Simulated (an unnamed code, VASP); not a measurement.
## One calculation of LuPdO2, two programs

Contents of INCAR:

```
PREC = Accurate ; ENCUT = 600
EDIFF = 1E-6 ; ISMEAR = 0
SIGMA = 0.1 ; LREAL = False
LASPH = True ; NELM = 80
ALGO = Normal ; ISIF = 3
LWAVE = False ; LCHARG = False
GGA = PE ; IBRION = 2
NSW = 90 ; EDIFFG = -0.04
```

KPOINTS

```
Automatic mesh
0
Gamma
  6 6 4
```

POSCAR

```
LuPdO2
1.0
    3.3419921100      0.0000000000      0.0000000000
   -1.6709960600      2.8942500700      0.0000000000
    0.0000000000      0.0000000000      5.9395207100
Lu Pd O
1 1 2
Direct
    0.0000000000      0.0000000000      0.0000000000
    0.0000000000      0.0000000000      0.5000000000
    0.3333333300      0.6666666700      0.5000000000
    0.6666666700      0.3333333300      0.5000000000
```

Input for the unnamed code:

```yaml
crystal:
  lattice:
    - [3.34199211, 0.0, 0.0]
    - [-1.67099606, 2.89425007, 0.0]
    - [0.0, 0.0, 5.93952071]
  atoms:
    - { symbol: Lu, position: [0.0, 0.0, 0.0] }
    - { symbol: Pd, position: [0.0, 0.0, 0.5] }
    - { symbol: O, position: [0.33333333, 0.66666667, 0.5] }
    - { symbol: O, position: [0.66666667, 0.33333333, 0.5] }
basis:
  ecutwfc: 420
kpoints:
  mp_grid: { grid: [6, 6, 4] }
hamiltonian:
  xc: pbe
scf:
  occupations: { method: gaussian, width: 0.1 }
  lower_state_search: "off"
output:
  forces: true
  stress: true
  eigenvalues: true
relax:
  adjacent_minimum: "off"
  f_tol: 0.04
  max_steps: 70
  cell: { stress_tol: 0.4 }
```

Alike in both runs: task relaxation of cell and atoms; functional PBE; k mesh 6 × 6 × 4; occupations gaussian, width 0.1 eV; no spin polarisation.

|  | VASP | unnamed code |
| --- | --- | --- |
| version | VASP 6.6.1 | unnamed code |
| potentials or method | VASP PAW PBE potentials, release 64 (Lu, Pd, O), cutoff 600 eV | scalar-relativistic, plane waves, PAW |
| valence electrons in the cell | 47 | 55 |

```tsv
	VASP	unnamed code	unnamed code less VASP
gap on the k mesh at the Fermi level, each at its own relaxed structure (eV)	none	none	-
relaxed volume (Å³/atom)	16.55	16.54	-0.014
relaxed cell length with the largest relative difference (Å)	5.408	5.405	-0.0032
```

A gap of «none» marks a metal or a gap that the smearing closes. VASP's potentials hold 47 valence electrons a cell and the unnamed code's 55, so a difference there can come from the potentials and not from the codes.

The k mesh is coarse, so the values compare programs but aren't converged. Spin-orbit coupling is off throughout. Noted on VASP's run: the volume moved by over 15 %.

Time and hardware:

- unnamed code: 28 s of wall time on 1 thread of an Intel Xeon 6975P-C (Granite Rapids), started by `dft run input.yaml --threads 1 --pin off --max-ram 2560MiB --backend cpu --events-out ev --progress --plain --runs-dir out`.

Each run was timed once on a host shared with other jobs, which can slow it. The unnamed code's time covers its whole relaxation, of 10 steps. The unnamed code was a development build. These times show the scale of the cost.
